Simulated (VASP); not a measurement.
## Lu: single point with PBE

The system is Lu.

```
CELL_PARAMETERS angstrom
3.51000 0.00000 0.00000
-1.75500 3.03975 0.00000
0.00000 0.00000 5.56335
ATOMIC_POSITIONS crystal
Lu 0.33333 0.66667 0.75000
Lu 0.66667 0.33333 0.25000
```

| Property | Result |
| --- | --- |
| Program | VASP 6.6.1 |
| Task | single point |
| Functional | PBE |
| Potentials or basis | VASP PAW PBE potentials, release 64 (Lu) |
| Cutoff | 600 eV |
| k mesh | 12 × 12 × 6 |
| Occupations | gaussian, width 0.05 eV |
| Spin | no spin polarisation |

| Item | Value |
| --- | --- |
| Pressure | -0.6 GPa |
| Band gap on the k mesh | zero (bands 25 and 26 overlap by 1.74 eV) |

Stress tensor (GPa, compression positive):
```
-0.24  0.00  0.00
 0.00 -0.24  0.00
 0.00  0.00 -1.39
```

Levels at points of the mesh, in eV from the Fermi level:
```
           k point  band 21  band 22  band 23  band 24  band 25  band 26  band 27  band 28  band 29  band 30
(0.00, 0.00, 0.00)    -4.91    -4.90    -4.89    -2.40     0.52     2.20     2.20     2.48     2.89     2.89
(0.50, 0.00, 0.00)    -4.91    -4.90    -2.31    -1.36    -0.82    -0.32     1.51     1.93     2.29     6.13
(0.00, 0.00, 0.50)    -4.89    -4.89    -4.36    -4.36     1.15     1.15     2.13     2.13     2.13     2.13
(0.50, 0.00, 0.50)    -4.92    -4.92    -2.06    -2.06     0.08     0.08     1.33     1.33     3.37     3.37
```

Wall time 3.1 min on 1 thread of Intel(R) Xeon(R) Processor (Emerald Rapids), with other jobs on the host, peak memory 0.3 GiB.

Caveat: spin-orbit coupling is left out, which moves the levels of the heavy elements.
